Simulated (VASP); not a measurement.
## LaBe2: single point with PBE

LaBe2:

```
La Be
1.0
     4.07551    0.00000    0.00000
     0.00000    4.19214    0.00000
     0.00000    0.00000    6.17757
La Be
2 4
Direct
  0.00000 0.50000 0.60999
  0.50000 0.00000 0.39001
  0.50000 0.74938 0.92319
  0.50000 0.25062 0.92319
  0.00000 0.75062 0.07681
  0.00000 0.24938 0.07681
```

The cell was generated, and may not be a known phase.

```yaml
Program: VASP 6.6.1
Task: single point
Functional: PBE
Potentials_or_basis: VASP PAW PBE potentials, release 64 (La, Be)
Cutoff: 600 eV
k_mesh: 5 × 4 × 3
Occupations: gaussian, width 0.2 eV
Spin: no spin polarisation
```

| Quantity | Value |
| --- | --- |
| Pressure | 0.1 GPa |
| Largest force | 0.047 eV/Å |
| Band gap on the k mesh | zero (bands 15 and 16 overlap by 1.00 eV) |

Forces on the atoms (eV/Å):
```
La   0.000  0.000  0.004
La   0.000  0.000 -0.004
Be   0.000  0.046  0.007
Be   0.000 -0.046  0.007
Be   0.000 -0.046 -0.007
Be   0.000  0.046 -0.007
```

Stress tensor (GPa, compression positive):
```
0.37 0.00 0.00
0.00 0.02 0.00
0.00 0.00 0.06
```

Levels at points of the mesh, in eV from the Fermi level:
```csv
k point,band 12,band 13,band 14,band 15,band 16,band 17,band 18,band 19
"(0.00, 0.00, 0.00)",-1.91,-1.15,-0.95,0.44,0.50,0.79,0.89,1.10
"(0.00, 0.50, 0.00)",-2.34,-0.08,-0.08,0.47,0.47,1.07,1.07,1.64
```

Run time: 48 s on 1 thread of Intel Xeon 8481C (shared host), peak memory 0.28 GiB.

Caveat: the k points lie up to 0.37 Å⁻¹ apart, too coarse for converged energies and pressures of a metal; spin-orbit coupling is left out, which moves the levels of the heavy elements.
